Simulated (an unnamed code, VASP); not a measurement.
Ga7PdN8 in VASP and in the unnamed code

```xyz
16
Lattice="6.3800 0.0000 0.0000 -3.1900 5.5252 0.0000 0.0000 0.0000 5.1890" Properties=species:S:1:pos:R:3 pbc="T T T"
Pd    1.5950    0.9209    5.1738
Ga    0.0165    3.6930    0.0072
Ga    4.7850    0.9018    0.0072
Ga    3.1735    3.6930    0.0072
Ga   -0.0204    1.8535    2.5813
Ga   -1.5950    4.5808    2.5813
Ga    3.2104    1.8535    2.5813
Ga    1.5950    4.6044    2.5874
N     1.5950    0.9209    2.0952
N     0.0076    3.6879    1.9400
N     4.7850    0.9121    1.9400
N     3.1824    3.6879    1.9400
N    -0.1103    1.9054    4.5120
N    -1.5950    4.4770    4.5120
N     3.3003    1.9054    4.5120
N     1.5950    4.6044    4.5341
```

Alike in both runs: task single point; functional PBEsol; k mesh 3 × 3 × 3; occupations gaussian, width 0.05 eV; collinear spin; Hubbard terms Pd d U = 2.0 eV.

```csv
,VASP,unnamed code
version,VASP 6.6.1,unnamed code
potentials or method,"VASP PAW PBE potentials, release 64 (Pd, Ga_d, N)","scalar-relativistic, plane waves, PAW"
plane-wave cutoff (eV),520,420
valence electrons in the cell,141,149
```

VASP gave:

| Property | Result |
| --- | --- |
| gap on the k mesh at the Fermi level (eV) | none |
| pressure (GPa) | 2.6 |
| traceless stress, the component that is largest in VASP (GPa) | -0.88 |
| rms of the force components (eV/Å) | 0.155 |

Estimate the unnamed code's values.

gap on the k mesh at the Fermi level (eV): none; pressure (GPa): 3.5; traceless stress, the component that is largest in VASP (GPa): -0.98; rms of the force components (eV/Å): 0.159.

VASP's potentials were made for PBE, not for PBEsol. The programs project onto different local orbitals, so the same U acts differently, and such runs can settle in different states. Atom by atom the forces differ by 0.066 eV/Å (rms over components). A gap of «none» marks a metal or a gap that the smearing closes. VASP's potentials hold 141 valence electrons a cell and the unnamed code's 149, so a difference there can come from the potentials and not from the codes. The unnamed code's warnings: filled band counts differ across k points, seeded moment not kept, specified occupation not kept.

The k mesh is coarse, so the values compare programs but aren't converged.

Time and hardware:

|  | VASP | unnamed code |
| --- | --- | --- |
| wall time | not given | 31 s |
| run on | 1 core | 4 threads |
| processor | Intel Xeon Platinum 8259CL (Skylake/Cascade Lake) | Arm Neoverse V2 |
| launch command | `mpirun -np 1 vasp_std > vasp.out` | `dft run input.yaml --threads 4 --pin off --max-ram 8192MiB --backend cpu --events-out ev --progress --plain --runs-dir out` |

Each run was timed once on a host shared with other jobs, which can slow it. A time includes anything else that the run computed. The unnamed code was a development build.
